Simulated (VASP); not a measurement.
# PbS (Cmcm) in VASP: notebook

PbS is run at these levels: PBE; tasks: single point.

Everything below comes from runs of VASP 6.6.1. Logs are shortened: lines on timing, memory, paths and dates and some standing lists are left out, and cuts for length are marked.

## (1) The cell of the first run

Symmetry: Cmcm, No. 63, orthorhombic system. Conventional cell: a = 4.010 Å, b = 11.462 Å, c = 4.003 Å, α = 90.00°, β = 90.00°, γ = 90.00°. Pb (site symmetry m2m) has 5 S at 2.44 to 2.84 Å within 3.2 Å. S (site symmetry m2m) has 5 Pb at 2.44 to 2.84 Å within 3.2 Å.

## (2) Single point, PBE (Ge replaced by Pb, lengths x 1.069, strained)

Input file INCAR:

```
PREC = Accurate
ENCUT = 520
EDIFF = 1E-7
ISMEAR = 0
SIGMA = 0.1
LREAL = False
LASPH = True
NELM = 60
ALGO = Normal
ISIF = 2
LWAVE = False
LCHARG = False
GGA = PE
NBANDS = 28
```

Input file KPOINTS:

```
Automatic mesh
0
Gamma
  6 6 4
```

Input file POSCAR:

```
PbS
1.0
    2.0047856260     -5.7310101541      0.0000000000
    2.0047856260      5.7310101541      0.0000000000
    0.0000000000      0.0000000000      4.0028470323
Pb S
2 2
Direct
    0.8616998500      0.1383001500      0.2500000000
    0.1383001500      0.8616998500      0.7500000000
    0.6490967200      0.3509032800      0.2500000000
    0.3509032800      0.6490967200      0.7500000000
```

Potentials or basis: VASP PAW PBE potentials, release 64 (Pb_d, S).

The run is started by

```console
cat potpaw_PBE.64/Pb_d/POTCAR potpaw_PBE.64/S/POTCAR > POTCAR
mpirun -np 1 vasp_std > vasp.out
```

OUTCAR:

```text
PREC = Accurate
   ENCUT = 520
   EDIFF = 1E-7
   ISMEAR = 0
   LREAL = False
   LASPH = True
   NELM = 60
   ISIF = 2
   GGA = PE

 ion  position               nearest neighbor table
   1  0.862  0.138  0.250-   3 2.44   4 2.84   4 2.84   4 2.84   4 2.84   2 3.75   2 3.75   2 3.82
                             2 3.82   2 3.82   2 3.82
   2  0.138  0.862  0.750-   4 2.44   3 2.84   3 2.84   3 2.84   3 2.84   1 3.75   1 3.75   1 3.82
                             1 3.82   1 3.82   1 3.82
   3  0.649  0.351  0.250-   1 2.44   2 2.84   2 2.84   2 2.84   2 2.84
   4  0.351  0.649  0.750-   2 2.44   1 2.84   1 2.84   1 2.84   1 2.84

  LATTYP: Found a base centered orthorhombic cell.
 ALAT       =     4.0095712520
 B/A-ratio  =     2.8586648267
 C/A-ratio  =     0.9983229579

  Lattice vectors:

 A1 = (   2.0047856260,  -5.7310101541,   0.0000000000)
 A2 = (   2.0047856260,   5.7310101541,   0.0000000000)
 A3 = (   0.0000000000,   0.0000000000,   4.0028470323)

Analysis of symmetry for initial positions (statically):
=====================================================================
 Subroutine PRICEL returns:
 Original cell was already a primitive cell.

 Routine SETGRP: Setting up the symmetry group for a
 base centered orthorhombic supercell.

 Subroutine GETGRP returns: Found  8 space group operations
 (whereof  4 operations were pure point group operations)
 out of a pool of  8 trial point group operations.

The static configuration has the point symmetry C_2h.
 The point group associated with its full space group is D_2h.

Analysis of symmetry for dynamics (positions and initial velocities):
=====================================================================
 Subroutine PRICEL returns:
 Original cell was already a primitive cell.

 Routine SETGRP: Setting up the symmetry group for a
 base centered orthorhombic supercell.

 Subroutine GETGRP returns: Found  8 space group operations
 (whereof  4 operations were pure point group operations)
 out of a pool of  8 trial point group operations.

The dynamic configuration has the point symmetry C_2h.
 The point group associated with its full space group is D_2h.

 Subroutine INISYM returns: Found  8 space group operations
 (whereof  4 operations are pure point group operations),
 and found     1 'primitive' translations

----------------------------------------------------------------------------------------

                                     Primitive cell

  volume of cell :      91.9810

  direct lattice vectors                    reciprocal lattice vectors
     2.004785626 -5.731010154  0.000000000     0.249403225 -0.087244654  0.000000000
     2.004785626  5.731010154  0.000000000     0.249403225  0.087244654  0.000000000
     0.000000000  0.000000000  4.002847032     0.000000000  0.000000000  0.249822187

  length of vectors
     6.071543691  6.071543691  4.002847032     0.264222630  0.264222630  0.249822187

  position of ions in fractional coordinates (direct lattice)
     0.861699850  0.138300150  0.250000000
     0.138300150  0.861699850  0.750000000
     0.649096720  0.350903280  0.250000000
     0.350903280  0.649096720  0.750000000

  ion indices of the primitive-cell ions
   primitive index   ion index
                 1           1
                 2           2
                 3           3
                 4           4

----------------------------------------------------------------------------------------

 KPOINTS: Automatic mesh

Automatic generation of k-mesh.
 Grid dimensions read from file:
 generate k-points for:    6    6    4

 Generating k-lattice:

  Cartesian coordinates                     Fractional coordinates (reciprocal lattice)
     0.041567204 -0.014540776  0.000000000     0.166666667  0.000000000  0.000000000
     0.041567204  0.014540776  0.000000000     0.000000000  0.166666667  0.000000000
     0.000000000  0.000000000  0.062455547     0.000000000  0.000000000  0.250000000

  Length of vectors
     0.044037105  0.044037105  0.062455547

  Shift w.r.t. Gamma in fractional coordinates (k-lattice)
     0.000000000  0.000000000  0.000000000

 Subroutine IBZKPT returns following result:
 ===========================================

 Found     39 irreducible k-points:

 Following reciprocal coordinates:
            Coordinates               Weight
  0.000000  0.000000  0.000000      1.000000
  0.166667  0.000000  0.000000      4.000000
  0.333333  0.000000  0.000000      4.000000
  0.500000 -0.000000  0.000000      2.000000
  0.166667  0.166667  0.000000      2.000000
  0.333333  0.166667  0.000000      4.000000
[... 16 lines left out ...]
  0.333333  0.333333  0.250000      4.000000
  0.500000  0.333333  0.250000      8.000000
 [... further k-points ...]
   k-points           NKPTS =     39   k-points in BZ     NKDIM =     39   number of bands    NBANDS=     28
   number of dos      NEDOS =    301   number of ions     NIONS =      4
   total plane-waves  NPLWV =  69120
   dimension x,y,z NGX =    48 NGY =   48 NGZ =   30
   dimension x,y,z NGXF=    96 NGYF=   96 NGZF=   60
   ions per type =               2   2
   NGX,Y,Z   is equivalent  to a cutoff of  13.14, 13.14, 12.46 a.u.
   NGXF,Y,Z  is equivalent  to a cutoff of  26.29, 26.29, 24.92 a.u.
 SYSTEM =  unknown system
   PREC   = accura    normal or accurate (medium, high low for compatibility)
   ISTART =      0    job   : 0-new  1-cont  2-samecut
   ICHARG =      2    charge: 1-file 2-atom 10-const
   ISPIN  =      1    spin polarized calculation?
   LNONCOLLINEAR =      F non collinear calculations
   LSORBIT =      F    spin-orbit coupling
   LASPH  =      T    aspherical Exc in radial PAW
   ENCUT  =  520.0 eV  38.22 Ry    6.18 a.u.  11.29 11.29  7.44*2*pi/ulx,y,z
   NELM   =     60;   NELMIN=  2; NELMDL= -5     # of ELM steps
   EDIFF  = 0.1E-06   stopping-criterion for ELM
   LREAL  =      F    real-space projection
   EDIFFG = 0.1E-05   stopping-criterion for IOM
   NSW    =      0    number of steps for IOM
   IBRION =     -1    ionic relax: 0-MD 1-quasi-New 2-CG
   NFREE  =      0    steps in history (QN), initial steepest desc. (CG)
   ISIF   =      2    stress and relaxation
   ISYM   =      2    0-nonsym 1-usesym 2-fastsym
   POTIM  = 0.5000    time-step for ionic-motion
   TEBEG  =    0.0;   TEEND  =   0.0 temperature during run
   PSTRESS=    0.0 pullay stress
   NELECT =      40.0000    total number of electrons
   NUPDOWN=      -1.0000    fix difference up-down
   EMIN   =  10.00;   EMAX   =-10.00  energy-range for DOS
   EFERMI =   0.00;   METHOD = LEGACY
   ISMEAR =     0;   SIGMA  =   0.10  broadening in eV -4-tet -1-fermi 0-gaus
   EFERMI_NEDOS =   21; number of points for ismear=-14 and -15
   IALGO  =     38    algorithm
   IMIX   =      4    mixing-type and parameters
     AMIX     =   0.40;   BMIX     =  1.00
     AMIX_MAG =   1.60;   BMIX_MAG =  1.00
  volume/ion in A,a.u.               =      23.00       155.18
  Fermi-wavevector in a.u.,A,eV,Ry     =   1.240306  2.343838 20.930639  1.538359
  Thomas-Fermi vector in A             =   2.374752
   LORBIT       =      0    0 simple, 1 ext, 2 COOP (PROOUT), +10 PAW based schemes
   GGA     = PE    functional components
   LHFCALC =     F    Hartree Fock is set to
   AEXX    =    0.0000 exact exchange contribution
   IVDW    =     0    specifies the selected vdW correction
   LEPSILON=     F    determine dielectric tensor
   LRPA    =     F    only Hartree local field effects (RPA)
 non-spin polarized calculation
 Gauss-broadening in eV      SIGMA  =   0.10
  energy-cutoff  :      520.00
  volume of cell :       91.98
 maximum number of plane-waves:      2502
 NGX is ok and might be reduce to    48
   NGX = 23   NGY = 23   NGZ = 15

 number of electron      40.0000005 magnetization

 Free energy of the ion-electron system (eV)
  ---------------------------------------------------
  ext. energy  EPLUGINS =         0.00000000
  ---------------------------------------------------
  free energy    TOTEN  =       -16.40971604 eV

  energy without entropy =      -16.40971604  energy(sigma->0) =      -16.40971604

 E-fermi :   7.1727     XC(G=0): -10.2441

 val. band max:        6.7001163211   @ k =   0.3333   0.3333   0.0000
 cond. band min:       7.9285175106   @ k =   0.5000   0.5000   0.0000
 fundamental gap:      1.2284011896
 Fermi energy:         7.1727284760

 k-point     1 :       0.0000    0.0000    0.0000
  band No.  band energies     occupation
      1     -10.0284      2.00000
      2      -9.6952      2.00000
      3      -9.6608      2.00000
      4      -9.6283      2.00000
      5      -9.6154      2.00000
      6      -9.6043      2.00000
[... 20 lines left out ...]
     27      13.5481      0.00000
     28      13.7950      0.00000

 k-point     2 :       0.1667    0.0000    0.0000
  band No.  band energies     occupation
      1      -9.9911      2.00000
      2      -9.7036      2.00000
      3      -9.6451      2.00000
      4      -9.6335      2.00000
      5      -9.6192      2.00000
      6      -9.6078      2.00000
[... 20 lines left out ...]
     27      13.5113      0.00000
     28      14.1856      0.00000

 k-point     3 :       0.3333    0.0000    0.0000
  band No.  band energies     occupation
      1      -9.9026      2.00000
      2      -9.7397      2.00000
      3      -9.6531      2.00000
      4      -9.6481      2.00000
      5      -9.6211      2.00000
      6      -9.5973      2.00000
[... 20 lines left out ...]
     27      14.3710      0.00000
     28      14.8166      0.00000

 k-point     4 :       0.5000   -0.0000    0.0000
  band No.  band energies     occupation
      1      -9.8113      2.00000
      2      -9.8064      2.00000
      3      -9.6651      2.00000
      4      -9.6625      2.00000
      5      -9.6107      2.00000
      6      -9.6022      2.00000
[... 20 lines left out ...]
     27      14.7562      0.00000
     28      16.0545      0.00000

 k-point     5 :       0.1667    0.1667    0.0000
  band No.  band energies     occupation
      1      -9.9036      2.00000
      2      -9.7422      2.00000
      3      -9.6582      2.00000
      4      -9.6440      2.00000
      5      -9.6188      2.00000
      6      -9.5983      2.00000
[... 20 lines left out ...]
     27      14.2620      0.00000
     28      14.8693      0.00000

 k-point     6 :       0.3333    0.1667    0.0000
  band No.  band energies     occupation
      1      -9.8108      2.00000
      2      -9.8067      2.00000
      3      -9.6723      2.00000
      4      -9.6541      2.00000
      5      -9.6120      2.00000
      6      -9.5990      2.00000
[... 463 lines left out ...]
      5      -9.6251      2.00000
      6      -9.5826      2.00000
[... 20 lines left out ...]
     27      14.7866      0.00000
     28      15.2008      0.00000

 k-point    22 :      -0.1667    0.1667    0.2500
  band No.  band energies     occupation
      1      -9.9490      2.00000
      2      -9.7184      2.00000
      3      -9.6424      2.00000
      4      -9.6422      2.00000
      5      -9.6254      2.00000
      6      -9.5985      2.00000
[... 20 lines left out ...]
     27      13.5162      0.00000
     28      15.2781      0.00000

 k-point    23 :       0.3333    0.3333    0.2500
  band No.  band energies     occupation
      1      -9.9260      2.00000
      2      -9.8265      2.00000
      3      -9.6582      2.00000
      4      -9.6263      2.00000
      5      -9.6150      2.00000
      6      -9.5766      2.00000
[... 20 lines left out ...]
     27      13.4103      0.00000
     28      14.3319      0.00000

 k-point    24 :       0.5000    0.3333    0.2500
  band No.  band energies     occupation
      1      -9.9389      2.00000
      2      -9.7444      2.00000
      3      -9.6495      2.00000
      4      -9.6214      2.00000
      5      -9.6194      2.00000
      6      -9.5814      2.00000
[... 20 lines left out ...]
     27      13.9584      0.00000
     28      15.3350      0.00000

 [... further k-points ...]

------------------------ aborting loop because EDIFF is reached ----------------------------------------

  FORCE on cell =-STRESS in cart. coord.  units (eV):
  Direction    XX          YY          ZZ          XY          YZ          ZX
  --------------------------------------------------------------------------------------
  -------------------------------------------------------------------------------------
  Total        7.7600215     12.2140712      8.0082542      0.0000000     -0.0000000      0.0000000
  in kB      135.1684711    212.7516429    139.4923291      0.0000000     -0.0000000      0.0000000
  external PRESSURE =     162.4708144 kB  Pullay stress =       0.0000000 kB

 VOLUME and BASIS-vectors are now :
 -----------------------------------------------------------------------------
  energy-cutoff  :      520.00
  volume of cell :       91.98
      direct lattice vectors                 reciprocal lattice vectors
     2.004785626 -5.731010154  0.000000000     0.249403225 -0.087244654  0.000000000
     2.004785626  5.731010154  0.000000000     0.249403225  0.087244654  0.000000000
     0.000000000  0.000000000  4.002847032     0.000000000  0.000000000  0.249822187

 POSITION                                       TOTAL-FORCE (eV/Angst)
 -----------------------------------------------------------------------------------
      2.00479     -4.14581      1.00071         0.000000     -2.551485      0.000000
      2.00479      4.14581      3.00214         0.000000      2.551485     -0.000000
      2.00479     -1.70895      1.00071         0.000000      1.961909     -0.000000
      2.00479      1.70895      3.00214         0.000000     -1.961909     -0.000000
 -----------------------------------------------------------------------------------
    total drift:                                0.000000      0.000000     -0.000000

  FREE ENERGIE OF THE ION-ELECTRON SYSTEM (eV)
  ---------------------------------------------------
  free  energy   TOTEN  =       -16.4097160391 eV

  energy  without entropy=      -16.4097160391  energy(sigma->0) =      -16.40971604
```

Run time: 51 s. Hardware: 1 thread of Intel Xeon Platinum 8559C (Emerald Rapids), shared host; peak memory 0.29 GiB.

What came out:

```
Free energy            : -16.4097 eV
Pressure               : 16.2 GPa
Largest force          : 2.551 eV/Å
Band gap on the k mesh : 1.23 eV, indirect (least direct gap 1.74 eV)
```

Forces in eV/Å, atoms in the order of the input:
```
Pb   0.000 -2.551  0.000
Pb   0.000  2.551  0.000
S    0.000  1.962  0.000
S    0.000 -1.962  0.000
```

Caveat: the cell differs from its parent crystal (Ge replaced by Pb, lengths x 1.069, strained); spin-orbit coupling is left out, which moves the levels of the heavy elements; forces of over 1 eV/Å act on the atoms, so gaps and moduli don't describe the material at rest.

## (3) Single point, PBE (Ge replaced by Pb, lengths x 1.069, strained)

Input file INCAR:

```
SYSTEM = PbS
PREC = Accurate
ENCUT = 520
EDIFF = 1E-6
ISMEAR = 0
SIGMA = 0.02
LREAL = .False.
LASPH = .True.
NELM = 100
ALGO = Normal
ISIF = 2
LWAVE = .False.
LCHARG = .False.
GGA = PE
NBANDS = 28
```

Input file KPOINTS:

```
regular mesh
0
Gamma
  8 8 8
  0 0 0
```

POSCAR is that of step 2.

Potentials or basis: VASP PAW PBE potentials, release 64 (Pb_d, S).

The run is started by

```console
cat potpaw_PBE.64/Pb_d/POTCAR potpaw_PBE.64/S/POTCAR > POTCAR
mpirun -np 1 vasp_std > vasp.out
```

Wall time 4.1 min (1 thread of Intel Xeon 6975P-C, shared host); peak memory 0.39 GiB.

Results (log left out):

```yaml
Free_energy: -16.3936 eV
Pressure: 16.3 GPa
Largest_force: 2.577 eV/Å
Band_gap_on_the_k_mesh: 1.07 eV, indirect (least direct gap 1.27 eV)
```

Forces on the atoms (eV/Å):
```
Pb   0.000 -2.577  0.000
Pb   0.000  2.577  0.000
S    0.000  1.950  0.000
S    0.000 -1.950  0.000
```

Stress tensor (GPa, compression positive):
```
13.68  0.00  0.00
 0.00 21.19  0.00
 0.00  0.00 14.12
```

Levels at points of the mesh, in eV from the valence-band top:
```tsv
k point	band 17	band 18	band 19	band 20	band 21	band 22	band 23	band 24
(0.00, 0.00, 0.00)	-3.66	-2.44	-2.08	-0.63	4.00	5.03	5.30	6.10
(0.50, 0.00, 0.00)	-1.99	-1.85	-0.66	-0.22	1.87	1.91	2.32	3.06
(0.50, 0.50, 0.00)	-2.44	-2.42	-2.12	-0.67	1.07	4.05	4.75	5.49
(0.00, 0.00, 0.50)	-1.89	-1.89	-0.33	-0.33	1.54	1.54	2.46	2.46
(0.50, 0.00, 0.50)	-4.00	-4.00	-1.98	-1.98	3.71	3.71	5.50	5.50
(0.50, 0.50, 0.50)	-1.96	-1.96	-0.74	-0.74	2.08	2.08	2.97	2.97
```

Caveat: the cell differs from its parent crystal (Ge replaced by Pb, lengths x 1.069, strained); spin-orbit coupling is left out, which moves the levels of the heavy elements; forces of over 1 eV/Å act on the atoms, so gaps and moduli don't describe the material at rest. A k mesh can miss the band edges.
